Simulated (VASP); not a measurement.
# CrSeS in VASP: further runs

Aim: see how the results for CrSeS move with the level of theory and the settings. Levels: PBE, r2SCAN. Tasks: single point.

Program: VASP 6.6.1. These are calculated values, not measurements. Logs are shortened: lines on timing, memory, paths and dates and some standing lists are left out, and cuts for length are marked.

## Step 1: The cell of the first run

The cell holds a slab with vacuum, 3 atoms: a = 3.125 Å, b = 3.125 Å, c = 30.258 Å, α = 90.00°, β = 90.00°, γ = 120.00°.

## Step 2: Single point, PBE

INCAR reads:

```
  PREC = Accurate
  ENCUT = 520
  EDIFF = 1E-7
  ISMEAR = 0
  SIGMA = 0.01
  LREAL = False
  LASPH = True
  NELM = 80
  ALGO = Normal
  ISIF = 2
  LWAVE = False
  LCHARG = False
  LDIPOL = True
  IDIPOL = 3
  DIPOL = 0.5 0.5 0.297
  GGA = PE
  NBANDS = 19
```

KPOINTS reads:

```
Automatic mesh
0
Gamma
  12 12 1
```

POSCAR reads:

```
CrSeS
1.0
    3.1245488818      0.0000000000      0.0000000000
   -1.5622744409      2.7059387070      0.0000000000
    0.0000000000      0.0000000000     30.2576682784
Cr S Se
1 1 1
Direct
    0.3333333333      0.6666666667      0.2994059477
    0.6666666667      0.3333333333      0.3461663280
    0.6666666667      0.3333333333      0.2467635035
```

Potentials or basis: VASP PAW PBE potentials, release 64 (Cr_pv, S, Se).

Command:

```console
cat potpaw_PBE.64/Cr_pv/POTCAR potpaw_PBE.64/S/POTCAR potpaw_PBE.64/Se/POTCAR > POTCAR
mpirun -np 1 vasp_std > vasp.out
```

OUTCAR:

```text
PREC = Accurate
   ENCUT = 520
   EDIFF = 1E-7
   ISMEAR = 0
   LREAL = False
   LASPH = True
   NELM = 80
   ISIF = 2
   GGA = PE

 ion  position               nearest neighbor table
   1  0.333  0.667  0.299-   2 2.29   2 2.29   2 2.29   3 2.41   3 2.41   3 2.41
   2  0.667  0.333  0.346-   1 2.29   1 2.29   1 2.29
   3  0.667  0.333  0.247-   1 2.41   1 2.41   1 2.41

  LATTYP: Found a hexagonal cell.
 ALAT       =     3.1245488818
 C/A-ratio  =     9.6838517889

  Lattice vectors:

 A1 = (   3.1245488818,   0.0000000000,   0.0000000000)
 A2 = (  -1.5622744409,   2.7059387070,   0.0000000000)
 A3 = (   0.0000000000,   0.0000000000,  30.2576682784)

Analysis of symmetry for initial positions (statically):
=====================================================================
 Subroutine PRICEL returns:
 Original cell was already a primitive cell.

 Routine SETGRP: Setting up the symmetry group for a
 hexagonal supercell.

 Subroutine GETGRP returns: Found  6 space group operations
 (whereof  6 operations were pure point group operations)
 out of a pool of 24 trial point group operations.

The static configuration has the point symmetry C_3v.

Analysis of symmetry for dynamics (positions and initial velocities):
=====================================================================
 Subroutine PRICEL returns:
 Original cell was already a primitive cell.

 Routine SETGRP: Setting up the symmetry group for a
 hexagonal supercell.

 Subroutine GETGRP returns: Found  6 space group operations
 (whereof  6 operations were pure point group operations)
 out of a pool of 24 trial point group operations.

The dynamic configuration has the point symmetry C_3v.

 Subroutine INISYM returns: Found  6 space group operations
 (whereof  6 operations are pure point group operations),
 and found     1 'primitive' translations

----------------------------------------------------------------------------------------

                                     Primitive cell

  volume of cell :     255.8237

  direct lattice vectors                    reciprocal lattice vectors
     3.124548882  0.000000000  0.000000000     0.320046201  0.184778760  0.000000000
    -1.562274441  2.705938707  0.000000000     0.000000000  0.369557521  0.000000000
     0.000000000  0.000000000 30.257668278     0.000000000  0.000000000  0.033049473

  length of vectors
     3.124548882  3.124548882 30.257668278     0.369557521  0.369557521  0.033049473

  position of ions in fractional coordinates (direct lattice)
     0.333333333  0.666666667  0.299405948
     0.666666667  0.333333333  0.346166328
[... 81 lines left out ...]
   POTIM  = 0.5000    time-step for ionic-motion
   TEBEG  =    0.0;   TEEND  =   0.0 temperature during run
   PSTRESS=    0.0 pullay stress
   NELECT =      24.0000    total number of electrons
   NUPDOWN=      -1.0000    fix difference up-down
   EMIN   =  10.00;   EMAX   =-10.00  energy-range for DOS
   EFERMI =   0.00;   METHOD = LEGACY
   ISMEAR =     0;   SIGMA  =   0.01  broadening in eV -4-tet -1-fermi 0-gaus
   EFERMI_NEDOS =   21; number of points for ismear=-14 and -15
   IALGO  =     38    algorithm
   IMIX   =      4    mixing-type and parameters
     AMIX     =   0.40;   BMIX     =  1.00
     AMIX_MAG =   1.60;   BMIX_MAG =  1.00
  volume/ion in A,a.u.               =      85.27       575.46
  Fermi-wavevector in a.u.,A,eV,Ry     =   0.743872  1.405715  7.528728  0.553346
  Thomas-Fermi vector in A             =   1.839090
   LORBIT       =      0    0 simple, 1 ext, 2 COOP (PROOUT), +10 PAW based schemes
   GGA     = PE    functional components
   LHFCALC =     F    Hartree Fock is set to
   AEXX    =    0.0000 exact exchange contribution
   IVDW    =     0    specifies the selected vdW correction
   LEPSILON=     F    determine dielectric tensor
   LRPA    =     F    only Hartree local field effects (RPA)
 non-spin polarized calculation
 Gauss-broadening in eV      SIGMA  =   0.01
  energy-cutoff  :      520.00
  volume of cell :      255.82
 maximum number of plane-waves:      6932
 NGX is ok and might be reduce to    24
   NGX = 11   NGY = 11   NGZ =113

 dipolmoment           0.000000      0.000000     -0.000003 electrons x Angstroem

 number of electron      23.9999991 magnetization

 dipolmoment           0.000000      0.000000      0.037301 electrons x Angstroem

 Free energy of the ion-electron system (eV)
  ---------------------------------------------------
  ext. energy  EPLUGINS =         0.00000000
  ---------------------------------------------------
  free energy    TOTEN  =       -18.84357083 eV

  energy without entropy =      -18.84357083  energy(sigma->0) =      -18.84357083

 E-fermi :  -3.0910     XC(G=0):  -2.5390

 val. band max:       -3.1959226279   @ k =   0.0000   0.0000   0.0000
 cond. band min:      -2.4139721111   @ k =   0.3333   0.3333   0.0000
 fundamental gap:      0.7819505168
 Fermi energy:        -3.0910262865

 k-point     1 :       0.0000    0.0000    0.0000
  band No.  band energies     occupation
      1     -46.1735      2.00000
      2     -46.1176      2.00000
      3     -46.1176      2.00000
      4     -18.0997      2.00000
      5     -16.6056      2.00000
      6      -8.8205      2.00000
[... 395 lines left out ...]
      6      -8.1304      2.00000
[... 11 lines left out ...]
     18       3.7220      0.00000
     19       4.2897      0.00000

------------------------ aborting loop because EDIFF is reached ----------------------------------------

 vacuum level on the upper side and lower side of the slab       (xc-potential included)         0.385        -0.400

  FORCE on cell =-STRESS in cart. coord.  units (eV):
  Direction    XX          YY          ZZ          XY          YZ          ZX
  --------------------------------------------------------------------------------------
  -------------------------------------------------------------------------------------
  Total        0.2740095      0.2740095      0.8361921     -0.0000000      0.0000000      0.0000000
  in kB        1.7160717      1.7160717      5.2369199     -0.0000000      0.0000000      0.0000000
  external PRESSURE =       2.8896878 kB  Pullay stress =       0.0000000 kB

 VOLUME and BASIS-vectors are now :
 -----------------------------------------------------------------------------
  energy-cutoff  :      520.00
  volume of cell :      255.82
      direct lattice vectors                 reciprocal lattice vectors
     3.124548882  0.000000000  0.000000000     0.320046201  0.184778760  0.000000000
    -1.562274441  2.705938707  0.000000000     0.000000000  0.369557521  0.000000000
     0.000000000  0.000000000 30.257668278     0.000000000  0.000000000  0.033049473

 POSITION                                       TOTAL-FORCE (eV/Angst)
 -----------------------------------------------------------------------------------
     -0.00000      1.80396      9.05933        -0.000000     -0.000000      0.102476
      1.56227      0.90198     10.47419         0.000000      0.000000      0.228733
      1.56227      0.90198      7.46649         0.000000      0.000000     -0.331209
 -----------------------------------------------------------------------------------
    total drift:                                0.000000     -0.000000     -0.001588

  FREE ENERGIE OF THE ION-ELECTRON SYSTEM (eV)
  ---------------------------------------------------
  free  energy   TOTEN  =       -18.8435708310 eV

  energy  without entropy=      -18.8435708310  energy(sigma->0) =      -18.84357083

 vacuum level on the upper side and lower side of the slab         2.739         1.941
```

OSZICAR:

```text
N       E                     dE             d eps       ncg     rms          rms(c)
DAV:   1     0.160552009339E+03    0.16055E+03   -0.11035E+04   898   0.944E+02
DAV:   2    -0.580725647528E+01   -0.16636E+03   -0.16253E+03   974   0.233E+02
DAV:   3    -0.213730525457E+02   -0.15566E+02   -0.15492E+02   902   0.683E+01
[... 20 lines left out ...]
DAV:  24    -0.188435690419E+02   -0.11267E-05   -0.15721E-08   634   0.710E-04    0.265E-04
DAV:  25    -0.188435703370E+02   -0.12951E-05   -0.23861E-08   653   0.409E-04    0.144E-04
DAV:  26    -0.188435706466E+02   -0.30964E-06   -0.25003E-09   489   0.275E-04    0.116E-04
DAV:  27    -0.188435707925E+02   -0.14585E-06   -0.64455E-10   457   0.168E-04    0.351E-05
DAV:  28    -0.188435708310E+02   -0.38502E-07    0.84387E-11   475   0.719E-05
   1 F= -.18843571E+02 E0= -.18843571E+02  d E =-.640601E-52
```

Wall time 2.3 min (1 thread of Intel Xeon Platinum 8375C at 2.90GHz (Ice Lake), shared host); peak memory 0.43 GiB.

Results:

* Free energy: -18.8436 eV
* Largest force: 0.331 eV/Å
* Band gap on the k mesh: 0.78 eV, indirect (least direct gap 0.84 eV)

Forces on the atoms (eV/Å):
```
Cr   0.000  0.000  0.102
S    0.000  0.000  0.229
Se   0.000  0.000 -0.331
```

Levels at points of the mesh, in eV from the valence-band top:
```tsv
k point	band 9	band 10	band 11	band 12	band 13	band 14	band 15	band 16
(0.00, 0.00, 0.00)	-1.92	-0.98	-0.98	0.00	2.70	2.70	3.13	3.13
(0.50, 0.00, 0.00)	-2.54	-1.61	-0.84	-0.68	1.06	1.32	3.03	3.29
```

Spin polarisation is off, so any magnetic state and its effect on volume and gap are missing.

## Step 3: Single point, r2SCAN

POSCAR is that of step 2.

INCAR.step1 reads:

```
SYSTEM = CrSeS
ALGO     = Normal         ! electronic algorithm
DIPOL    = 0.5 0.5 0.297
EDIFF    = 1E-4           ! SCF threshold, eV
ENCUT    = 520            ! plane-wave cutoff, eV
GGA      = PE             ! functional
IDIPOL   = 3            
ISMEAR   = 0              ! smearing method
LASPH    = .TRUE.         ! aspherical terms in the spheres
LCHARG   = .FALSE.        ! write CHGCAR
LDIPOL   = .TRUE.       
LREAL    = .FALSE.        ! projectors in reciprocal space
LWAVE    = .TRUE.         ! write WAVECAR
NBANDS   = 19             ! bands
NELM     = 80             ! most SCF steps
PREC     = Accurate       ! precision mode
SIGMA    = 0.01           ! smearing width, eV
```

INCAR.step2 reads:

```
SYSTEM = CrSeS
ALGO     = Normal         ! electronic algorithm
DIPOL    = 0.5 0.5 0.297
EDIFF    = 1E-6           ! SCF threshold, eV
ENCUT    = 520            ! plane-wave cutoff, eV
IDIPOL   = 3            
ISIF     = 2              ! what is computed and relaxed
ISMEAR   = 0              ! smearing method
ISTART   = 1            
LASPH    = .TRUE.         ! aspherical terms in the spheres
LCHARG   = .FALSE.        ! write CHGCAR
LDIPOL   = .TRUE.       
LMIXTAU  = .TRUE.       
LREAL    = .FALSE.        ! projectors in reciprocal space
LWAVE    = .FALSE.        ! write WAVECAR
METAGGA  = R2SCAN         ! meta-GGA
NBANDS   = 19             ! bands
NELM     = 80             ! most SCF steps
PREC     = Accurate       ! precision mode
SIGMA    = 0.01           ! smearing width, eV
```

KPOINTS reads:

```
k-points
0
G
  12 12 1
  0 0 0
```

Potentials or basis: VASP PAW PBE potentials, release 64 (Cr_pv, S, Se).

Command:

```console
cat potpaw_PBE.64/Cr_pv/POTCAR potpaw_PBE.64/S/POTCAR potpaw_PBE.64/Se/POTCAR > POTCAR
cp INCAR.step1 INCAR
mpirun -np 1 vasp_std > vasp.out
cp INCAR.step2 INCAR
mpirun -np 1 vasp_std > vasp.out
```

OUTCAR:

```text
SYSTEM = CrSeS
   EDIFF = 1E-6
   ENCUT = 520
   ISIF = 2
   ISMEAR = 0
   ISTART = 1
   LASPH = .TRUE.
   LREAL = .FALSE.
   METAGGA = R2SCAN
   NELM = 80
   PREC = Accurate

 ion  position               nearest neighbor table
   1  0.333  0.667  0.299-   2 2.29   2 2.29   2 2.29   3 2.41   3 2.41   3 2.41
   2  0.667  0.333  0.346-   1 2.29   1 2.29   1 2.29
   3  0.667  0.333  0.247-   1 2.41   1 2.41   1 2.41

  LATTYP: Found a hexagonal cell.
 ALAT       =     3.1245488818
 C/A-ratio  =     9.6838517889

[... 609 lines left out ...]
  Direction    XX          YY          ZZ          XY          YZ          ZX
  --------------------------------------------------------------------------------------
  -------------------------------------------------------------------------------------
  Total        0.0168646      0.0168646     -0.0290537     -0.0000000      0.0000000      0.0000000
  in kB        0.1056201      0.1056201     -0.1819580     -0.0000000      0.0000000      0.0000000
  external PRESSURE =       0.0097608 kB  Pullay stress =       0.0000000 kB

 VOLUME and BASIS-vectors are now :
 -----------------------------------------------------------------------------
  energy-cutoff  :      520.00
  volume of cell :      255.82
      direct lattice vectors                 reciprocal lattice vectors
     3.124548882  0.000000000  0.000000000     0.320046201  0.184778760  0.000000000
    -1.562274441  2.705938707  0.000000000     0.000000000  0.369557521  0.000000000
     0.000000000  0.000000000 30.257668278     0.000000000  0.000000000  0.033049473

 POSITION                                       TOTAL-FORCE (eV/Angst)
 -----------------------------------------------------------------------------------
     -0.00000      1.80396      9.05933         0.000000      0.000000      0.025599
      1.56227      0.90198     10.47419        -0.000000     -0.000000     -0.018414
      1.56227      0.90198      7.46649        -0.000000     -0.000000     -0.007185
 -----------------------------------------------------------------------------------
    total drift:                               -0.000002      0.000001     -0.006741

  FREE ENERGIE OF THE ION-ELECTRON SYSTEM (eV)
  ---------------------------------------------------
  free  energy   TOTEN  =       -38.9027344978 eV

  energy  without entropy=      -38.9027344978  energy(sigma->0) =      -38.90273450

 vacuum level on the upper side and lower side of the slab         2.767         1.964
```

OSZICAR.step1:

```text
N       E                     dE             d eps       ncg     rms          rms(c)
DAV:   1     0.160552009339E+03    0.16055E+03   -0.11035E+04   898   0.944E+02
DAV:   2    -0.580725647528E+01   -0.16636E+03   -0.16253E+03   974   0.233E+02
DAV:   3    -0.213730525457E+02   -0.15566E+02   -0.15492E+02   902   0.683E+01
DAV:   4    -0.217425707141E+02   -0.36952E+00   -0.36935E+00   994   0.117E+01
DAV:   5    -0.217506266326E+02   -0.80559E-02   -0.80556E-02  1057   0.153E+00    0.189E+01
DAV:   6    -0.285102250583E+02   -0.67596E+01   -0.12657E+02   811   0.713E+01    0.330E+01
DAV:   7    -0.193069805608E+02    0.92032E+01   -0.90275E+01   884   0.757E+01    0.797E+00
DAV:   8    -0.189518333328E+02    0.35515E+00   -0.38435E+00   803   0.120E+01    0.366E+00
DAV:   9    -0.188644150533E+02    0.87418E-01   -0.32398E-01   865   0.363E+00    0.207E+00
DAV:  10    -0.188433872522E+02    0.21028E-01   -0.11286E-01   851   0.236E+00    0.399E-01
DAV:  11    -0.188435683969E+02   -0.18114E-03   -0.63247E-03   977   0.565E-01    0.326E-01
DAV:  12    -0.188432846547E+02    0.28374E-03   -0.81370E-04   863   0.202E-01    0.236E-01
DAV:  13    -0.188429731161E+02    0.31154E-03   -0.23082E-03   881   0.309E-01    0.752E-02
DAV:  14    -0.188430638205E+02   -0.90704E-04   -0.74042E-05   490   0.714E-02
   1 F= -.18843064E+02 E0= -.18843064E+02  d E =-.328666E-57
```

Wall time 6.5 min (1 thread of Intel Xeon Platinum 8375C at 2.90GHz (Ice Lake), shared host); peak memory 0.44 GiB.

Results:

```yaml
Free_energy: -38.9027 eV
Largest_force: 0.026 eV/Å
Band_gap_on_the_k_mesh: 0.82 eV, indirect (least direct gap 0.86 eV)
```

Forces on the atoms (eV/Å):
```
Cr   0.000  0.000  0.026
S    0.000  0.000 -0.018
Se   0.000  0.000 -0.007
```

Caveat: the PAW data sets were made with another functional, which shifts forces and pressure a little. Spin polarisation is off, so any magnetic state and its effect on volume and gap are missing.
